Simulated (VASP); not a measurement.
Runs of VASP 6.6.1 on InAs. The structure is that of space group F-43m (No. 216), or close to it. The cells are those of the table. 

```csv
task,cell,k mesh,smearing,gap on the mesh (eV),pressure (GPa)
single point,"a = 3.962 Å, angles 60.0°, 2 atoms",10 × 10 × 10,gaussian 0.02 eV,0.86,24.9
single point,"a = 4.238 Å, angles 60.0°, 2 atoms",10 × 10 × 10,gaussian 0.1 eV,none,(b)
relaxation of cell and atoms,"relaxed to 18.75 GPa from a = 4.020 Å, angles 60.0°, 2 atoms",10 × 10 × 10,gaussian 0.02 eV,0.65,18.8
relaxation of cell and atoms,"relaxed to 18.75 GPa from a = 4.089 Å, angles 60.0°, 2 atoms",10 × 10 × 10,gaussian 0.02 eV,0.65,18.7
single point,"a = 4.089 Å, angles 60.0°, 2 atoms",12 × 12 × 12,gaussian 0.1 eV,(a),12.5
relaxation of cell and atoms,"relaxed to 25 GPa from a = 3.962 Å, angles 60.0°, 2 atoms",10 × 10 × 10,gaussian 0.02 eV,0.86,25.0
single point,"a = 4.158 Å, angles 60.0°, 2 atoms",10 × 10 × 10,gaussian 0.01 eV,0.14,7.5
```

Alike in all rows: level PBEsol; potentials or basis VASP PAW PBE potentials, release 64 (In_d, As); no spin polarisation; cutoff (eV) 500.

Task: Estimate the missing entries.

Result: (a) 0.40; (b) 3.0.

Caveats: the PAW data sets were made with another functional, which shifts forces and pressure a little; spin-orbit coupling is left out, which moves the levels of the heavy elements; semilocal functionals underestimate gaps, and a narrow one can read as zero (at least some runs); the cell stands under pressure (at least some runs); the cell is relaxed towards a set pressure, so the run minimises the enthalpy, not the energy (at least some runs).

A k mesh can miss the band edges, and the runs leave out spin-orbit coupling on As, In.

A gap of «none» marks levels without a gap at the run's occupations.

Wall-clock times with 2 atoms in the input: PBEsol single point (4 runs), 16 to 56 s each; PBEsol cell relaxation (3 runs), 67 s to 2.2 min each. They ran on one MPI rank of Intel Xeon 8481C. Launch command: `mpirun -np 1 vasp_std > vasp.out`. Each time covers all that its run computed. The hosts were shared, so the times are rough.
